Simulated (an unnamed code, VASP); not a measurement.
Pb: VASP beside the unnamed code

```
Pb
1.0
     0.00000    3.43900    3.43900
     3.43900    0.00000    3.43900
     3.43900    3.43900    0.00000
Pb
2
Direct
  0.25000 0.25000 0.25000
  0.00000 0.00000 0.00000
```

Alike in both runs: functional PBEsol; k mesh 7 × 7 × 7; occupations fermi-dirac, width 0.05 eV; non-collinear spin, spin-orbit coupling.

```csv
,VASP,unnamed code
version,VASP 6.6.1,unnamed code
potentials or method,"VASP PAW PBE potentials, release 64 (Pb_d)",unnamed-code PAW
plane-wave cutoff (eV),520,420
valence electrons in the cell,28,28
task,single point,band structure
```

```csv
,VASP,unnamed code,unnamed code less VASP
pressure (GPa),0.8,0.7,-0.05
```

VASP's potentials were made for PBE, not for PBEsol.

Time and hardware:

|  | VASP | unnamed code |
| --- | --- | --- |
| wall time | not given | 38 s |
| run on | 1 core | 2 threads |
| processor | Intel Xeon Platinum 8259CL (Skylake/Cascade Lake) | AMD EPYC 7R43 (Zen 3) |
| launch command | `mpirun -np 1 vasp_ncl > vasp.out` | `dft run input.yaml --threads 2 --pin off --max-ram 5632MiB --backend cpu --events-out ev --progress --plain --runs-dir out` |

Each time is that of a single run on a host shared with other jobs, which can slow it. A run may also have computed things that aren't shown. The unnamed code was a development build. These times show the scale of the cost.
